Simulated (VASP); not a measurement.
# CdHg2S3 (I-4m2) in VASP: single point with PBE

Aim: the single point of CdHg2S3 with PBE.

All numbers are computed with VASP 6.6.1; they aren't measurements. Logs are shortened: lines on timing, memory, paths and dates and some standing lists are left out, and cuts for length are marked.

**1. The cell of the first run**

Symmetry: I-4m2, No. 119, tetragonal system. Conventional cell: a = 4.224 Å, b = 4.224 Å, c = 17.882 Å, α = 90.00°, β = 90.00°, γ = 90.00°. Within 3.4 Å of Cd (site symmetry -4m2) lie 4 S at 2.57 Å. Hg (site symmetry 2mm) has 4 S at 2.59 Å within 3.4 Å. Within 3.4 Å of S (site symmetry 2mm) lie 2 Cd at 2.57 Å and 2 Hg at 2.59 Å. S (site symmetry -4m2) has 4 Hg at 2.59 Å within 3.4 Å.

**2. Single point, PBE**

Contents of INCAR:

```
ALGO = Normal
EDIFF = 1E-6
ENCUT = 520
GGA = PE
ISIF = 2
ISMEAR = 0
LASPH = T
LCHARG = F
LREAL = F
LWAVE = F
NBANDS = 36
NELM = 80
PREC = Accurate
SIGMA = 0.1
```

Contents of KPOINTS:

```
k-points
0
Gamma
  12 12 12
```

Contents of POSCAR:

```
CdHg2S3
1.0
   -2.1121460747      2.1121460747      8.9412431227
    2.1121460747     -2.1121460747      8.9412431227
    2.1121460747      2.1121460747     -8.9412431227
Cd Hg S
1 2 3
Direct
    0.0000000000      0.0000000000      0.0000000000
    0.6659388613      0.6659388613      0.0000000000
    0.3340611387      0.3340611387      0.0000000000
    0.5817540873      0.0817540873      0.5000000000
    0.2500000000      0.7500000000      0.5000000000
    0.9182459127      0.4182459127      0.5000000000
```

Potentials or basis: VASP PAW PBE potentials, release 64 (Cd, Hg, S).

Started as:

```console
> cat potpaw_PBE.64/Cd/POTCAR potpaw_PBE.64/Hg/POTCAR potpaw_PBE.64/S/POTCAR > POTCAR
> mpirun -np 1 vasp_std > vasp.out
```

OUTCAR:

```text
EDIFF = 1E-6
   ENCUT = 520
   GGA = PE
   ISIF = 2
   ISMEAR = 0
   LASPH = T
   LREAL = F
   NELM = 80
   PREC = Accurate

 ion  position               nearest neighbor table
   1  0.000  0.000  0.000-   4 2.57   6 2.57   4 2.57   6 2.57
   2  0.666  0.666  0.000-   5 2.59   5 2.59   4 2.59   4 2.59
   3  0.334  0.334  0.000-   5 2.59   5 2.59   6 2.59   6 2.59
   4  0.582  0.082  0.500-   1 2.57   1 2.57   2 2.59   2 2.59
   5  0.250  0.750  0.500-   3 2.59   2 2.59   3 2.59   2 2.59
   6  0.918  0.418  0.500-   1 2.57   1 2.57   3 2.59   3 2.59

  LATTYP: Found a body centered tetragonal cell.
 ALAT       =     4.2242921494
 C/A-ratio  =     4.2332503560

  Lattice vectors:

 A1 = (  -2.1121460747,   2.1121460747,   8.9412431227)
 A2 = (   2.1121460747,  -2.1121460747,   8.9412431227)
 A3 = (   2.1121460747,   2.1121460747,  -8.9412431227)

Analysis of symmetry for initial positions (statically):
=====================================================================
 Subroutine PRICEL returns:
 Original cell was already a primitive cell.

 Routine SETGRP: Setting up the symmetry group for a
 body centered tetragonal supercell.

 Subroutine GETGRP returns: Found  8 space group operations
 (whereof  8 operations were pure point group operations)
 out of a pool of 16 trial point group operations.

The static configuration has the point symmetry D_2d.

Analysis of symmetry for dynamics (positions and initial velocities):
=====================================================================
 Subroutine PRICEL returns:
 Original cell was already a primitive cell.

 Routine SETGRP: Setting up the symmetry group for a
 body centered tetragonal supercell.

 Subroutine GETGRP returns: Found  8 space group operations
 (whereof  8 operations were pure point group operations)
 out of a pool of 16 trial point group operations.

The dynamic configuration has the point symmetry D_2d.

 Subroutine INISYM returns: Found  8 space group operations
 (whereof  8 operations are pure point group operations),
 and found     1 'primitive' translations

----------------------------------------------------------------------------------------

                                     Primitive cell

  volume of cell :     159.5533

  direct lattice vectors                    reciprocal lattice vectors
[... 90 lines left out ...]
   LNONCOLLINEAR =      F non collinear calculations
   LSORBIT =      F    spin-orbit coupling
   LASPH  =      T    aspherical Exc in radial PAW
   ENCUT  =  520.0 eV  38.22 Ry    6.18 a.u.  17.53 17.53 17.53*2*pi/ulx,y,z
   NELM   =     80;   NELMIN=  2; NELMDL= -5     # of ELM steps
   EDIFF  = 0.1E-05   stopping-criterion for ELM
   LREAL  =      F    real-space projection
   EDIFFG = 0.1E-04   stopping-criterion for IOM
   NSW    =      0    number of steps for IOM
   IBRION =     -1    ionic relax: 0-MD 1-quasi-New 2-CG
   NFREE  =      0    steps in history (QN), initial steepest desc. (CG)
   ISIF   =      2    stress and relaxation
   ISYM   =      2    0-nonsym 1-usesym 2-fastsym
   POTIM  = 0.5000    time-step for ionic-motion
   TEBEG  =    0.0;   TEEND  =   0.0 temperature during run
   PSTRESS=    0.0 pullay stress
   NELECT =      54.0000    total number of electrons
   NUPDOWN=      -1.0000    fix difference up-down
   EMIN   =  10.00;   EMAX   =-10.00  energy-range for DOS
   EFERMI =   0.00;   METHOD = LEGACY
   ISMEAR =     0;   SIGMA  =   0.10  broadening in eV -4-tet -1-fermi 0-gaus
   EFERMI_NEDOS =   21; number of points for ismear=-14 and -15
   IALGO  =     38    algorithm
   IMIX   =      4    mixing-type and parameters
     AMIX     =   0.40;   BMIX     =  1.00
     AMIX_MAG =   1.60;   BMIX_MAG =  1.00
  volume/ion in A,a.u.               =      26.59       179.45
  Fermi-wavevector in a.u.,A,eV,Ry     =   1.140873  2.155938 17.709238  1.301592
  Thomas-Fermi vector in A             =   2.277575
   LORBIT       =      0    0 simple, 1 ext, 2 COOP (PROOUT), +10 PAW based schemes
   GGA     = PE    functional components
   LHFCALC =     F    Hartree Fock is set to
   AEXX    =    0.0000 exact exchange contribution
   IVDW    =     0    specifies the selected vdW correction
   LEPSILON=     F    determine dielectric tensor
   LRPA    =     F    only Hartree local field effects (RPA)
 non-spin polarized calculation
 Gauss-broadening in eV      SIGMA  =   0.10
  energy-cutoff  :      520.00
  volume of cell :      159.55
 maximum number of plane-waves:      4321
   NGX = 35   NGY = 35   NGZ = 35

 number of electron      53.9999994 magnetization

 Free energy of the ion-electron system (eV)
  ---------------------------------------------------
  ext. energy  EPLUGINS =         0.00000000
  ---------------------------------------------------
  free energy    TOTEN  =       -15.24387529 eV

  energy without entropy =      -15.24367489  energy(sigma->0) =      -15.24377509

 E-fermi :   1.3880     XC(G=0):  -8.9502

 val. band max:        1.2847753851   @ k =   0.0000   0.0000   0.0000
 cond. band min:       1.5584821072   @ k =  -0.0833  -0.0833   0.0833
 fundamental gap:      0.2737067220
 Fermi energy:         1.3879982650

 k-point     1 :       0.0000    0.0000    0.0000
  band No.  band energies     occupation
      1     -11.2881      2.00000
      2     -10.8461      2.00000
      3     -10.8341      2.00000
      4      -6.4654      2.00000
      5      -6.4654      2.00000
      6      -6.3567      2.00000
[... 925 lines left out ...]
     35       8.1958      0.00000
     36       8.4083      0.00000

 [... further k-points ...]
[... 5 lines left out ...]
  --------------------------------------------------------------------------------------
  -------------------------------------------------------------------------------------
  Total        0.2147233      0.2147233      0.2121085      0.0000000      0.0000000      0.0000000
  in kB        2.1561749      2.1561749      2.1299180      0.0000000      0.0000000      0.0000000
  external PRESSURE =       2.1474226 kB  Pullay stress =       0.0000000 kB

 VOLUME and BASIS-vectors are now :
 -----------------------------------------------------------------------------
  energy-cutoff  :      520.00
  volume of cell :      159.55
      direct lattice vectors                 reciprocal lattice vectors
    -2.112146075  2.112146075  8.941243123     0.000000000  0.236726051  0.055920636
     2.112146075 -2.112146075  8.941243123     0.236726051  0.000000000  0.055920636
     2.112146075  2.112146075 -8.941243123     0.236726051  0.236726051  0.000000000

 POSITION                                       TOTAL-FORCE (eV/Angst)
 -----------------------------------------------------------------------------------
      0.00000      0.00000      0.00000        -0.000000     -0.000000     -0.000000
      0.00000      0.00000     11.90864        -0.000000     -0.000000     -0.000046
      0.00000      0.00000      5.97384        -0.000000     -0.000000      0.000046
      0.00000      2.11215      1.46197         0.000000      0.000000      0.001717
      2.11215      0.00000      4.47062        -0.000000     -0.000000     -0.000000
      0.00000      2.11215      7.47928        -0.000000     -0.000000     -0.001717
 -----------------------------------------------------------------------------------
    total drift:                               -0.000000      0.000000     -0.000000

  FREE ENERGIE OF THE ION-ELECTRON SYSTEM (eV)
  ---------------------------------------------------
  free  energy   TOTEN  =       -15.2438752891 eV

  energy  without entropy=      -15.2436748855  energy(sigma->0) =      -15.24377509
```

OSZICAR:

```text
N       E                     dE             d eps       ncg     rms          rms(c)
DAV:   1     0.393374082817E+03    0.39337E+03   -0.25809E+04 11744   0.136E+03
DAV:   2     0.901637736879E+01   -0.38436E+03   -0.37126E+03 12628   0.334E+02
DAV:   3    -0.163547362764E+02   -0.25371E+02   -0.25160E+02 14140   0.834E+01
DAV:   4    -0.166972587582E+02   -0.34252E+00   -0.34194E+00 13480   0.962E+00
DAV:   5    -0.167030445723E+02   -0.57858E-02   -0.57849E-02 14116   0.127E+00    0.146E+01
DAV:   6    -0.152319550564E+02    0.14711E+01   -0.28940E+00 15096   0.167E+01    0.114E+01
DAV:   7    -0.152694344791E+02   -0.37479E-01   -0.15091E+00 13028   0.560E+00    0.461E+00
DAV:   8    -0.152464481977E+02    0.22986E-01   -0.24815E-01 14980   0.412E+00    0.916E-01
DAV:   9    -0.152437549382E+02    0.26933E-02   -0.35678E-02 15000   0.189E+00    0.285E-01
DAV:  10    -0.152437571178E+02   -0.21796E-05   -0.16599E-03 13004   0.253E-01    0.153E-01
DAV:  11    -0.152437575176E+02   -0.39977E-06   -0.14489E-04 14264   0.596E-02    0.131E-01
DAV:  12    -0.152438332947E+02   -0.75777E-04   -0.17115E-04 12600   0.119E-01    0.855E-02
DAV:  13    -0.152438754044E+02   -0.42110E-04   -0.15133E-04 12740   0.611E-02    0.305E-02
DAV:  14    -0.152438752891E+02    0.11528E-06   -0.96090E-06 14124   0.141E-02
   1 F= -.15243875E+02 E0= -.15243775E+02  d E =-.200404E-03
```

Run time: 1.6 h. Hardware: 1 thread of Intel Xeon 8259CL, shared host; peak memory 1.3 GiB.

What came out:

* Free energy: -15.2439 eV
* Pressure: 0.2 GPa
* Band gap on the k mesh: zero (filled and empty bands touch)

Caveat: semilocal functionals underestimate gaps, and a narrow one can read as zero; spin-orbit coupling is left out, which moves the levels of the heavy elements.

The gap in the log of VASP goes by the Fermi energy; the results here count the filled bands.